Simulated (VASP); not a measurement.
A run of VASP 6.6.1 is set up as follows.

Contents of POSCAR:

```
KI
1.0
    4.2909401558      0.0000000000      0.0000000000
    0.0000000000      4.2909401558      0.0000000000
    0.0000000000      0.0000000000      4.2909401558
K I
1 1
Direct
    0.0000000000      0.0000000000      0.0000000000
    0.5000000000      0.5000000000      0.5000000000
```

File INCAR.step1:

```
PREC = Accurate ; ENCUT = 550
ISMEAR = 0 ; SIGMA = 0.01
LREAL = False ; LASPH = True
NELM = 120 ; NBANDS = 15
GGA = PE ; ALGO = Normal
EDIFF = 1E-5 ; LWAVE = True
LCHARG = False ; GGA_COMPAT = False
```

INCAR.step2

```
PREC = Accurate ; ENCUT = 550
EDIFF = 1E-6 ; ISMEAR = 0
SIGMA = 0.01 ; LREAL = False
LASPH = True ; NELM = 120
ALGO = Normal ; ISIF = 2
LWAVE = False ; LCHARG = True
METAGGA = R2SCAN ; LMIXTAU = True
LELF = True ; LVHAR = True
NBANDS = 15 ; ISTART = 1
GGA_COMPAT = False
```

The input KPOINTS:

```
regular mesh
0
Gamma
  2 2 2
```

Potentials or basis: VASP PAW PBE potentials, release 64 (K_sv, I).

Run with:

```console
$ cat potpaw_PBE.64/K_sv/POTCAR potpaw_PBE.64/I/POTCAR > POTCAR
$ cp INCAR.step1 INCAR
$ mpirun -np 1 vasp_std > vasp.out
$ cp INCAR.step2 INCAR
$ mpirun -np 1 vasp_std > vasp.out
```

**Question.** Estimate the band gap on the k mesh.

**Answer.** 3.94 eV (least direct gap 4.30 eV).

**Question.** What does it give for the pressure?

**Answer.** 1.8 GPa.

Caveat: the k points lie up to 0.73 Å⁻¹ apart; the PAW data sets were made with another functional, which shifts forces and pressure a little; spin-orbit coupling is left out, which moves the levels of the heavy elements. A k mesh can miss the band edges.

Timing: the r2SCAN single point behind this (2 atoms in its input) needed 45 s (wall time) on one MPI rank of Intel Xeon Platinum 8375C (Ice Lake). The host was shared, so the time is rough.
